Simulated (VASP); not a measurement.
A run of VASP 6.6.1:

File INCAR:

```
SYSTEM = GaN
ALGO = Normal ; EDIFF = 1E-6
ENCUT = 600 ; GGA_COMPAT = .False.
ISIF = 2 ; ISMEAR = 0
LASPH = .True. ; LCHARG = .False.
LREAL = Auto ; LWAVE = .False.
NBANDS = 166 ; NELM = 120
PREC = Accurate ; SIGMA = 0.01
```

The input KPOINTS:

```
Automatic mesh
0
Gamma
  1 1 1
  0.25 0.25 0.25
```

POSCAR

```
GaN
1.0
    6.4372426918      0.0000000000      0.0000000000
   -3.2186213459      5.5748157015      0.0000000000
    0.0000000000      0.0000000000     10.4870679887
Ga N
16 16
Direct
    0.3333333334      0.1666666666      0.2495684330
    0.1666666666      0.3333333334      0.4995684330
    0.3333333334      0.1666666666      0.7495684330
    0.1666666666      0.3333333334      0.9995684330
    0.3333333334      0.6666666666      0.2495684330
    0.1666666666      0.8333333333      0.4995684330
    0.3333333334      0.6666666666      0.7495684330
    0.1666666666      0.8333333333      0.9995684330
    0.8333333333      0.1666666666      0.2495684330
    0.6666666666      0.3333333334      0.4995684330
    0.8333333333      0.1666666666      0.7495684330
    0.6666666666      0.3333333334      0.9995684330
    0.8333333333      0.6666666666      0.2495684330
    0.6666666666      0.8333333333      0.4995684330
    0.8333333333      0.6666666666      0.7495684330
    0.6666666666      0.8333333333      0.9995684330
    0.3333333334      0.1666666666      0.4379315670
    0.1666666666      0.3333333334      0.1879315670
    0.3333333334      0.1666666666      0.9379315670
    0.1666666666      0.3333333334      0.6879315670
    0.3333333334      0.6666666666      0.4379315670
    0.1666666666      0.8333333333      0.1879315670
    0.3333333334      0.6666666666      0.9379315670
    0.1666666666      0.8333333333      0.6879315670
    0.8333333333      0.1666666666      0.4379315670
    0.6666666666      0.3333333334      0.1879315670
    0.8333333333      0.1666666666      0.9379315670
    0.6666666666      0.3333333334      0.6879315670
    0.8333333333      0.6666666666      0.4379315670
    0.6666666666      0.8333333333      0.1879315670
    0.8333333333      0.6666666666      0.9379315670
    0.6666666666      0.8333333333      0.6879315670
```

Potentials or basis: VASP PAW LDA potentials, release 64 (Ga_d, N).

Command:

```bash
$ cat potpaw_LDA.64/Ga_d/POTCAR potpaw_LDA.64/N/POTCAR > POTCAR
$ mpirun -np 1 vasp_std > vasp.out
```

Hardware: 1 thread of Intel Xeon 8481C, on a shared host.

Problem. Estimate the wall time of this run.

Solution. It took 5.7 min on 1 thread of Intel Xeon 8481C, with other jobs on the host, peak memory 0.41 GiB. Counts: scf iterations 15, k points 1.
